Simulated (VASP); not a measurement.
# Fe (P6_3/mmc) in VASP: a series of runs

Fe is run at these levels: PBE; tasks: single point, relaxation of shape and atoms at fixed volume.

Program: VASP 6.6.1. These are calculated values, not measurements. Logs are shortened: lines on timing, memory, paths and dates and some standing lists are left out, and cuts for length are marked.

## Step 1: The cell of the first run

It takes space group P6_3/mmc (No. 194, hexagonal). The conventional cell has a = 2.510 Å, b = 2.510 Å, c = 3.963 Å, α = 90.00°, β = 90.00°, γ = 120.00°. Within 3.2 Å of Fe (site symmetry -6m2) lie 12 Fe at 2.45 to 2.51 Å.

## Step 2: Single point, PBE (volume scaled by 1.06, then relaxed in part)

INCAR

```
PREC = Accurate
ENCUT = 520
EDIFF = 1E-6
ISMEAR = 0
SIGMA = 0.1
LREAL = False
LASPH = True
NELM = 80
ALGO = Normal
ISIF = 2
LWAVE = False
LCHARG = True
GGA = PE
LELF = True
LVHAR = True
NBANDS = 15
```

KPOINTS

```
regular mesh
0
Gamma
  21 21 12
```

POSCAR

```
Fe
1.0
    2.5099859294      0.0000000000      0.0000000000
   -1.2549929647      2.1737115780      0.0000000000
    0.0000000000      0.0000000000      3.9628045648
Fe
2
Direct
    0.3333333333      0.6666666667      0.2500000000
    0.6666666667      0.3333333333      0.7500000000
```

Potentials or basis: VASP PAW PBE potentials, release 64 (Fe).

Command:

```console
$ cat potpaw_PBE.64/Fe/POTCAR > POTCAR
$ mpirun -np 1 vasp_std > vasp.out
```

OUTCAR:

```text
PREC = Accurate
   ENCUT = 520
   EDIFF = 1E-6
   ISMEAR = 0
   LREAL = False
   LASPH = True
   NELM = 80
   ISIF = 2
   GGA = PE

 ion  position               nearest neighbor table
   1  0.333  0.667  0.250-   2 2.45   2 2.45   2 2.45   2 2.45   2 2.45   2 2.45
   2  0.667  0.333  0.750-   1 2.45   1 2.45   1 2.45   1 2.45   1 2.45   1 2.45

  LATTYP: Found a hexagonal cell.
 ALAT       =     2.5099859294
 C/A-ratio  =     1.5788154501

  Lattice vectors:

 A1 = (   2.5099859294,   0.0000000000,   0.0000000000)
 A2 = (  -1.2549929647,   2.1737115780,   0.0000000000)
 A3 = (   0.0000000000,   0.0000000000,   3.9628045648)

Analysis of symmetry for initial positions (statically):
=====================================================================
 Subroutine PRICEL returns:
 Original cell was already a primitive cell.

 Routine SETGRP: Setting up the symmetry group for a
 hexagonal supercell.

 Subroutine GETGRP returns: Found 24 space group operations
 (whereof 12 operations were pure point group operations)
 out of a pool of 24 trial point group operations.

The static configuration has the point symmetry D_3d.
 The point group associated with its full space group is D_6h.

Analysis of symmetry for dynamics (positions and initial velocities):
=====================================================================
 Subroutine PRICEL returns:
 Original cell was already a primitive cell.

 Routine SETGRP: Setting up the symmetry group for a
 hexagonal supercell.

 Subroutine GETGRP returns: Found 24 space group operations
 (whereof 12 operations were pure point group operations)
 out of a pool of 24 trial point group operations.

The dynamic configuration has the point symmetry D_3d.
 The point group associated with its full space group is D_6h.

 Subroutine INISYM returns: Found 24 space group operations
 (whereof 12 operations are pure point group operations),
 and found     1 'primitive' translations

----------------------------------------------------------------------------------------

                                     Primitive cell

  volume of cell :      21.6210

  direct lattice vectors                    reciprocal lattice vectors
     2.509985929  0.000000000  0.000000000     0.398408608  0.230021317  0.000000000
    -1.254992965  2.173711578  0.000000000     0.000000000  0.460042634  0.000000000
     0.000000000  0.000000000  3.962804565     0.000000000  0.000000000  0.252346535

  length of vectors
     2.509985929  2.509985929  3.962804565     0.460042634  0.460042634  0.252346535

  position of ions in fractional coordinates (direct lattice)
     0.333333333  0.666666667  0.250000000
     0.666666667  0.333333333  0.750000000

  ion indices of the primitive-cell ions
   primitive index   ion index
                 1           1
                 2           2

----------------------------------------------------------------------------------------

 KPOINTS: regular mesh

Automatic generation of k-mesh.
 Grid dimensions read from file:
 generate k-points for:   21   21   12

 Generating k-lattice:

  Cartesian coordinates                     Fractional coordinates (reciprocal lattice)
     0.018971838  0.010953396  0.000000000     0.047619048 -0.000000000  0.000000000
     0.000000000  0.021906792  0.000000000     0.000000000  0.047619048  0.000000000
     0.000000000  0.000000000  0.021028878     0.000000000  0.000000000  0.083333333

  Length of vectors
     0.021906792  0.021906792  0.021028878

  Shift w.r.t. Gamma in fractional coordinates (k-lattice)
     0.000000000  0.000000000  0.000000000

 Subroutine IBZKPT returns following result:
 ===========================================

 Found    336 irreducible k-points:

 Following reciprocal coordinates:
            Coordinates               Weight
  0.000000  0.000000  0.000000      1.000000
  0.047619  0.000000  0.000000      6.000000
  0.095238 -0.000000  0.000000      6.000000
  0.142857  0.000000  0.000000      6.000000
  0.190476 -0.000000  0.000000      6.000000
  0.238095  0.000000  0.000000      6.000000
[... 16 lines left out ...]
  0.142857  0.095238  0.000000     12.000000
  0.190476  0.095238  0.000000     12.000000
 [... further k-points ...]
   k-points           NKPTS =    336   k-points in BZ     NKDIM =    336   number of bands    NBANDS=     15
   number of dos      NEDOS =    301   number of ions     NIONS =      2
   total plane-waves  NPLWV =  12000
   dimension x,y,z NGX =    20 NGY =   20 NGZ =   30
   dimension x,y,z NGXF=    40 NGYF=   40 NGZF=   60
   ions per type =               2
   NGX,Y,Z   is equivalent  to a cutoff of  13.25, 13.25, 12.59 a.u.
   NGXF,Y,Z  is equivalent  to a cutoff of  26.49, 26.49, 25.17 a.u.
 SYSTEM =  unknown system
   PREC   = accura    normal or accurate (medium, high low for compatibility)
   ISTART =      0    job   : 0-new  1-cont  2-samecut
   ICHARG =      2    charge: 1-file 2-atom 10-const
   ISPIN  =      1    spin polarized calculation?
   LNONCOLLINEAR =      F non collinear calculations
   LSORBIT =      F    spin-orbit coupling
   LASPH  =      T    aspherical Exc in radial PAW
   ENCUT  =  520.0 eV  38.22 Ry    6.18 a.u.   4.67  4.67  7.37*2*pi/ulx,y,z
   NELM   =     80;   NELMIN=  2; NELMDL= -5     # of ELM steps
   EDIFF  = 0.1E-05   stopping-criterion for ELM
   LREAL  =      F    real-space projection
   EDIFFG = 0.1E-04   stopping-criterion for IOM
   NSW    =      0    number of steps for IOM
   IBRION =     -1    ionic relax: 0-MD 1-quasi-New 2-CG
   NFREE  =      0    steps in history (QN), initial steepest desc. (CG)
   ISIF   =      2    stress and relaxation
   ISYM   =      2    0-nonsym 1-usesym 2-fastsym
   POTIM  = 0.5000    time-step for ionic-motion
   TEBEG  =    0.0;   TEEND  =   0.0 temperature during run
   PSTRESS=    0.0 pullay stress
   NELECT =      16.0000    total number of electrons
   NUPDOWN=      -1.0000    fix difference up-down
   EMIN   =  10.00;   EMAX   =-10.00  energy-range for DOS
   EFERMI =   0.00;   METHOD = LEGACY
   ISMEAR =     0;   SIGMA  =   0.10  broadening in eV -4-tet -1-fermi 0-gaus
   EFERMI_NEDOS =   21; number of points for ismear=-14 and -15
   IALGO  =     38    algorithm
   IMIX   =      4    mixing-type and parameters
     AMIX     =   0.40;   BMIX     =  1.00
     AMIX_MAG =   1.60;   BMIX_MAG =  1.00
  volume/ion in A,a.u.               =      10.81        72.95
  Fermi-wavevector in a.u.,A,eV,Ry     =   1.480777  2.798262 29.833485  2.192699
  Thomas-Fermi vector in A             =   2.594769
   LORBIT       =      0    0 simple, 1 ext, 2 COOP (PROOUT), +10 PAW based schemes
   GGA     = PE    functional components
   LHFCALC =     F    Hartree Fock is set to
   AEXX    =    0.0000 exact exchange contribution
   IVDW    =     0    specifies the selected vdW correction
   LEPSILON=     F    determine dielectric tensor
   LRPA    =     F    only Hartree local field effects (RPA)
 non-spin polarized calculation
 Gauss-broadening in eV      SIGMA  =   0.10
  energy-cutoff  :      520.00
  volume of cell :       21.62
 maximum number of plane-waves:       594
 NGX is ok and might be reduce to    20
   NGX =  9   NGY =  9   NGZ = 15

 number of electron      16.0000009 magnetization

 Free energy of the ion-electron system (eV)
  ---------------------------------------------------
  ext. energy  EPLUGINS =         0.00000000
  ---------------------------------------------------
  free energy    TOTEN  =       -16.24926829 eV

  energy without entropy =      -16.23414454  energy(sigma->0) =      -16.24170641

 E-fermi :   6.2458     XC(G=0): -13.4497

 val. band max:        6.2454290815   @ k =   0.4762   0.0476   0.2500
 cond. band min:       6.2472911644   @ k =   0.4286   0.0000   0.2500
 fundamental gap:      0.0018620830
 Fermi energy:         6.2458124202

 k-point     1 :       0.0000    0.0000    0.0000
  band No.  band energies     occupation
      1      -2.3187      2.00000
      2       1.6682      2.00000
      3       4.7401      2.00000
      4       4.7401      2.00000
      5       4.8626      2.00000
      6       5.1649      2.00000
      7       5.1649      2.00000
      8       5.4679      2.00000
      9       5.4679      2.00000
     10       6.8005      0.00000
     11       6.8989      0.00000
     12       6.8989      0.00000
     13      14.4625      0.00000
     14      27.6577      0.00000
     15      31.1278      0.00000

 k-point     2 :       0.0476    0.0000    0.0000
  band No.  band energies     occupation
      1      -2.2382      2.00000
      2       1.7203      2.00000
      3       4.6159      2.00000
      4       4.7836      2.00000
      5       4.9701      2.00000
      6       5.1423      2.00000
      7       5.2029      2.00000
      8       5.4189      2.00000
      9       5.4377      2.00000
     10       6.1282      1.90378
     11       6.9136      0.00000
     12       7.6690      0.00000
     13      14.4684      0.00000
     14      27.2848      0.00000
     15      29.6263      0.00000

 k-point     3 :       0.0952   -0.0000    0.0000
  band No.  band energies     occupation
      1      -1.9995      2.00000
      2       1.8691      2.00000
      3       4.4221      2.00000
      4       4.9120      2.00000
      5       5.0549      2.00000
      6       5.1475      2.00000
      7       5.1585      2.00000
      8       5.3146      2.00000
      9       5.3536      2.00000
     10       5.6491      2.00000
     11       6.9525      0.00000
     12       8.5565      0.00000
     13      14.4882      0.00000
     14      25.9600      0.00000
     15      28.5730      0.00000
[... 343 lines left out ...]
 k-point    23 :       0.1429    0.0952    0.0000
  band No.  band energies     occupation
      1      -0.8719      2.00000
      2       2.4469      2.00000
      3       3.8642      2.00000
      4       3.9720      2.00000
      5       4.8689      2.00000
      6       4.9004      2.00000
      7       5.4205      2.00000
      8       5.4820      2.00000
      9       5.5497      2.00000
     10       5.9332      1.99999
     11       7.0537      0.00000
     12      10.8937      0.00000
     13      14.6349      0.00000
     14      22.0633      0.00000
     15      23.4468      0.00000

 k-point    24 :       0.1905    0.0952    0.0000
  band No.  band energies     occupation
      1      -0.2565      2.00000
      2       2.6366      2.00000
      3       3.5630      2.00000
      4       3.6857      2.00000
      5       4.7556      2.00000
      6       4.8283      2.00000
      7       5.3148      2.00000
      8       5.6853      2.00000
      9       5.8805      2.00000
     10       6.2625      0.81380
     11       7.0898      0.00000
     12      11.8979      0.00000
     13      14.7426      0.00000
     14      20.1361      0.00000
     15      22.4863      0.00000

 [... further k-points ...]

------------------------ aborting loop because EDIFF is reached ----------------------------------------

  FORCE on cell =-STRESS in cart. coord.  units (eV):
  Direction    XX          YY          ZZ          XY          YZ          ZX
  --------------------------------------------------------------------------------------
  -------------------------------------------------------------------------------------
  Total       -2.0338438     -2.0338438     -2.0745814     -0.0000000      0.0000000      0.0000000
  in kB     -150.7135558   -150.7135558   -153.7323293     -0.0000000      0.0000000      0.0000000
  external PRESSURE =    -151.7198136 kB  Pullay stress =       0.0000000 kB

 VOLUME and BASIS-vectors are now :
 -----------------------------------------------------------------------------
  energy-cutoff  :      520.00
  volume of cell :       21.62
      direct lattice vectors                 reciprocal lattice vectors
     2.509985929  0.000000000  0.000000000     0.398408608  0.230021317  0.000000000
    -1.254992965  2.173711578  0.000000000     0.000000000  0.460042634  0.000000000
     0.000000000  0.000000000  3.962804565     0.000000000  0.000000000  0.252346535

 POSITION                                       TOTAL-FORCE (eV/Angst)
 -----------------------------------------------------------------------------------
     -0.00000      1.44914      0.99070        -0.000000      0.000000      0.000000
      1.25499      0.72457      2.97210         0.000000      0.000000      0.000000
 -----------------------------------------------------------------------------------
    total drift:                               -0.000000     -0.000000     -0.000000

  FREE ENERGIE OF THE ION-ELECTRON SYSTEM (eV)
  ---------------------------------------------------
  free  energy   TOTEN  =       -16.2492682877 eV

  energy  without entropy=      -16.2341445391  energy(sigma->0) =      -16.24170641
```

It took 37 s on 1 thread of Intel Xeon 6975P-C (Granite Rapids), shared host; peak memory 0.21 GiB.

Results:

```yaml
Free_energy: -16.2493 eV
Pressure: -15.2 GPa
Band_gap_on_the_k_mesh: zero (band 8 reaches 7.06 eV, above the bottom of band 9 at 5.35 eV)
```

Stress tensor (GPa, compression positive):
```
-15.07   0.00   0.00
  0.00 -15.07   0.00
  0.00   0.00 -15.37
```

Caveat: the run has no spin polarisation.

(Continued in part 2 of 2.)
